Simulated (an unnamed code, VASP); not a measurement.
One calculation of Ge2Sb2Te5, two programs

INCAR

```
SYSTEM = Ge2Sb2Te5
  PREC = Accurate
  ENCUT = 520
  EDIFF = 1E-6
  ISMEAR = 0
  SIGMA = 0.03
  LREAL = .False.
  LASPH = .True.
  NELM = 80
  ALGO = Normal
  ISIF = 2
  LWAVE = .False.
  LCHARG = .False.
  GGA = PE
  NBANDS = 44
```

KPOINTS

```
Automatic mesh
0
Gamma
  9 9 2
  0 0 0
```

The input POSCAR:

```
Ge2Sb2Te5
1.0
    4.1645000000      0.0000000000      0.0000000000
   -2.0822500000      3.6065627941      0.0000000000
    0.0000000000      0.0000000000     18.0865499662
Ge Sb Te
2 2 5
Direct
    0.0000000000      0.0000000000      0.3314713560
    0.0000000000      0.0000000000      0.6685286440
    0.3333333333      0.6666666667      0.1121550832
    0.6666666667      0.3333333333      0.8878449168
    0.0000000000      0.0000000000      0.0000000000
    0.3333333333      0.6666666667      0.7913602895
    0.6666666667      0.3333333333      0.2086397105
    0.3333333333      0.6666666667      0.4097504733
    0.6666666667      0.3333333333      0.5902495267
```

Input for the unnamed code:

```yaml
crystal:
  lattice:
    - [4.1645, 0.0, 0.0]
    - [-2.08225, 3.6065627941, 0.0]
    - [0.0, 0.0, 18.0865499662]
  atoms:
    - { symbol: Ge, position: [0.0, 0.0, 0.331471356] }
    - { symbol: Ge, position: [0.0, 0.0, 0.668528644] }
    - { symbol: Sb, position: [0.3333333333, 0.6666666667, 0.1121550832] }
    - { symbol: Sb, position: [0.6666666667, 0.3333333333, 0.8878449168] }
    - { symbol: Te, position: [0.0, 0.0, 0.0] }
    - { symbol: Te, position: [0.3333333333, 0.6666666667, 0.7913602895] }
    - { symbol: Te, position: [0.6666666667, 0.3333333333, 0.2086397105] }
    - { symbol: Te, position: [0.3333333333, 0.6666666667, 0.4097504733] }
    - { symbol: Te, position: [0.6666666667, 0.3333333333, 0.5902495267] }
basis:
  ecutwfc: 420
kpoints:
  mp_grid: { grid: [9, 9, 2] }
hamiltonian:
  xc: pbe
  pseudopotentials: { kind: paw, paw: { folder: soft_1 } }
scf:
  occupations: { method: gaussian, width: 0.03 }
output:
  forces: true
  stress: true
  eigenvalues: true
```

Alike in both runs: task single point; functional PBE; k mesh 9 × 9 × 2; occupations gaussian, width 0.03 eV; no spin polarisation.

|  | VASP | unnamed code |
| --- | --- | --- |
| version | VASP 6.6.1 | unnamed code |
| potentials or method | VASP PAW PBE potentials, release 64 (Ge_d, Sb, Te) | scalar-relativistic, plane waves, PAW |
| plane-wave cutoff (eV) | 520 | 420 |
| valence electrons in the cell | 68 | 138 |

The unnamed code gave:

```
pressure (GPa)                                                : 2.5
traceless stress, the component that is largest in VASP (GPa) : -0.63
rms of the force components (eV/Å)                            : 0.110
```

Question: What did VASP give for the same quantities?

Answer: Pressure (GPa): 2.5; traceless stress, the component that is largest in VASP (GPa): -0.62; rms of the force components (eV/Å): 0.120.

Atom by atom the forces differ by 0.010 eV/Å (rms over components). With one functional, cell and mesh, what is left measures potentials, basis and numerics. VASP's potentials hold 68 valence electrons a cell and the unnamed code's 138, so a difference there can come from the potentials and not from the codes.

Neither program's run includes spin-orbit coupling.

Time and hardware:

|  | unnamed code | VASP |
| --- | --- | --- |
| wall time | 32 s | not given |
| run on | 2 threads | 1 core |
| processor | Arm Neoverse N1 | AMD EPYC 9R45 (Zen 5) |
| launch command | `dft run input.yaml --threads 2 --pin off --max-ram 4096MiB --backend cpu --events-out ev --progress --plain --runs-dir out` | `mpirun -np 1 vasp_std > vasp.out` |

Each time is that of a single run on a host shared with other jobs, which can slow it. A run may also have computed things that aren't shown. The unnamed code was a development build. These times show the scale of the cost.
